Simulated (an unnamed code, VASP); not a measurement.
## Two plane-wave programs on InP

File POSCAR:

```
InP
1.0
    0.0000000000      2.9499078504      2.9499078504
    2.9499078504      0.0000000000      2.9499078504
    2.9499078504      2.9499078504      0.0000000000
In P
1 1
Direct
    0.0000000000      0.0000000000      0.0000000000
    0.7500000000      0.7500000000      0.7500000000
```

The input INCAR.step1:

```
SYSTEM = InP
PREC = Accurate ; ENCUT = 520
ISMEAR = -1 ; SIGMA = 0.05
LREAL = .FALSE. ; LASPH = .TRUE.
NELM = 100 ; NBANDS = 16
GGA = PE ; ALGO = Normal
EDIFF = 1E-4 ; LWAVE = .TRUE.
LCHARG = .FALSE.
```

Contents of INCAR.step2:

```
SYSTEM = InP
PREC = Accurate ; ENCUT = 520
EDIFF = 1E-6 ; ISMEAR = -1
SIGMA = 0.05 ; LREAL = .FALSE.
LASPH = .TRUE. ; NELM = 100
ALGO = Normal ; ISIF = 2
LWAVE = .FALSE. ; LCHARG = .TRUE.
METAGGA = R2SCAN ; LMIXTAU = .TRUE.
IVDW = 13 ; VDW_S6 = 1.0
VDW_S8 = 0.6018749 ; VDW_A1 = 0.51559235
VDW_A2 = 5.77342911 ; LELF = .TRUE.
LVHAR = .TRUE. ; NBANDS = 16
ISTART = 1
```

Contents of KPOINTS:

```
Automatic mesh
0
G
  8 8 8
  0 0 0
```

input.yaml

```yaml
crystal:
  lattice:
    - [0.0, 2.9499078504, 2.9499078504]
    - [2.9499078504, 0.0, 2.9499078504]
    - [2.9499078504, 2.9499078504, 0.0]
  atoms:
    - { symbol: In, position: [0.0, 0.0, 0.0] }
    - { symbol: P, position: [0.75, 0.75, 0.75] }
hamiltonian:
  xc: r2scan
  pseudopotentials: { kind: paw }
  dispersion: d4
kpoints:
  mp_grid: { grid: [8, 8, 8] }
scf:
  occupations: { method: fermi_dirac, width: 0.05 }
output:
  forces: true
  stress: true
  eigenvalues: true
```

Alike in both runs: task single point; functional r2SCAN; dispersion D4; k mesh 8 × 8 × 8; occupations fermi-dirac, width 0.05 eV; no spin polarisation.

|  | VASP | unnamed code |
| --- | --- | --- |
| version | VASP 6.6.1 | unnamed code |
| potentials or method | VASP PAW PBE potentials, release 64 (In_d, P) | unnamed-code PAW |
| plane-wave cutoff (eV) | 520 | 500 |
| valence electrons in the cell | 18 | 18 |

|  | VASP | unnamed code | unnamed code less VASP |
| --- | --- | --- | --- |
| gap on the k mesh at the Fermi level (eV) | 1.05 | 1.05 | -0.004 |
| least direct gap on the mesh (eV) | 1.05 | 1.05 | -0.004 |
| pressure (GPa) | -0.5 | -0.4 | +0.10 |

VASP's potentials were made for PBE, not for r2SCAN.

Time and hardware:

|  | VASP | unnamed code |
| --- | --- | --- |
| wall time | not given | 2.6 s |
| run on | 1 core | 2 threads |
| processor | Intel Xeon 6975P-C (Granite Rapids) | Arm Neoverse V2 |
| launch command | `mpirun -np 1 vasp_std > vasp.out` | `dft run input.yaml --threads 2 --pin off --max-ram 5120MiB --backend cpu --events-out ev --progress --plain --runs-dir out` |

Each time is that of a single run on a host shared with other jobs, which can slow it. A time includes anything else that the run computed. The unnamed code was a development build.
